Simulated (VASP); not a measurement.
Li3TaO4: relaxation of cell and atoms with LDA

Crystal: Li3TaO4.

```xyz
8
Lattice="-2.0648 2.0648 4.3590 2.0648 -2.0648 4.3590 2.0648 2.0648 -4.3590" Properties=species:S:1:pos:R:3 pbc="T T T"
Li    0.0000    0.0000    4.3590
Li    2.0648    0.0000    2.1795
Li    0.0000    2.0648    2.1795
Ta    0.0000    0.0000    0.0000
O     2.0648    0.0000    0.0000
O     0.0000    0.0000    6.7813
O     0.0000    2.0648    0.0000
O     0.0000    0.0000    1.9366
```

| Item | Value |
| --- | --- |
| Program | VASP 6.6.1 |
| Task | relaxation of cell and atoms |
| Functional | LDA |
| Potentials or basis | VASP PAW LDA potentials, release 64 (Li_sv, Ta_pv, O) |
| Cutoff | 750 eV |
| k mesh | 6 × 6 × 6 |
| Occupations | gaussian, width 0.1 eV |
| Spin | no spin polarisation |
| Dipole correction | no |
| Further INCAR settings | ALGO = Normal; EDIFF = 1e-07; IBRION = 2; EDIFFG = -0.05; NSW = 100; ISIF = 3 |

The relaxed volume is 8.48 Å³/atom and the relaxed cell is a = 5.027 Å, b = 5.027 Å, c = 5.027 Å, α = 132.46°, β = 132.46°, γ = 69.50°. The space group after relaxing (to 0.1 Å) is I4/mmm (No. 139). The energy gained by relaxing is 25.5 meV/atom, the ionic steps are 12 and the pressure after relaxing is -0.1 GPa. The largest force after relaxing is 0.006 eV/Å and the band gap on the k mesh is 1.41 eV (least direct gap 1.52 eV).

Forces on the atoms (eV/Å):
```
Li   0.000  0.000  0.000
Li   0.000  0.000  0.000
Li   0.000  0.000  0.000
Ta   0.000  0.000  0.000
O    0.000  0.000  0.000
O    0.000  0.000  0.006
O    0.000  0.000  0.000
O    0.000  0.000 -0.006
```

Stress tensor (GPa, compression positive):
```
-0.12  0.00  0.00
 0.00 -0.12  0.00
 0.00  0.00 -0.04
```

Step by step:
```csv
step,energy change (eV),largest force (eV/Å),pressure (GPa),volume (Å³)
1,0.0000,0.4772,-11.15,74.34
2,-0.0153,2.3149,10.71,67.59
3,-0.1385,0.8456,-0.95,70.73
4,-0.1591,0.1582,0.36,69.20
5,-0.1663,0.1603,-0.19,69.71
6,-0.1754,0.1393,-0.23,69.46
7,-0.1962,0.0830,-0.25,68.67
8,-0.1953,0.0292,0.38,67.07
9,-0.2040,0.0635,0.00,67.96
10,-0.2041,0.0541,0.02,67.84
11,-0.2029,0.2022,-0.55,67.80
12,-0.2042,0.0061,-0.10,67.83
```

Final structure:
```
Li Ta O
1.0
    -2.02620    2.02620    4.13071
     2.02620   -2.02620    4.13071
     2.02620    2.02620   -4.13071
Li Ta O
3 1 4
Direct
  0.50000 0.50000 0.00000
  0.25000 0.75000 0.50000
  0.75000 0.25000 0.50000
  0.00000 0.00000 0.00000
  0.00000 0.50000 0.50000
  0.76794 0.76794 0.00000
  0.50000 0.00000 0.50000
  0.23206 0.23206 0.00000
```

Levels at points of the mesh, in eV from the valence-band top:
```
           k point  band 20  band 21  band 22  band 23  band 24  band 25
(0.00, 0.00, 0.00)    -0.22    -0.22    -0.11     1.41     4.18     4.18
(0.50, 0.00, 0.00)    -1.11    -0.64    -0.27     3.93     4.12     5.38
(0.50, 0.50, 0.00)    -0.62    -0.23     0.00     5.50     5.51     5.59
(0.50, 0.50, 0.50)    -1.68    -1.68    -0.50     1.49     3.66     3.66
```

It took 33 min on 1 thread of Oxide Virtual Turin-like Processor (shared host), peak memory 0.31 GiB.

Caveat: spin-orbit coupling is left out, which moves the levels of the heavy elements. A k mesh can miss the band edges.
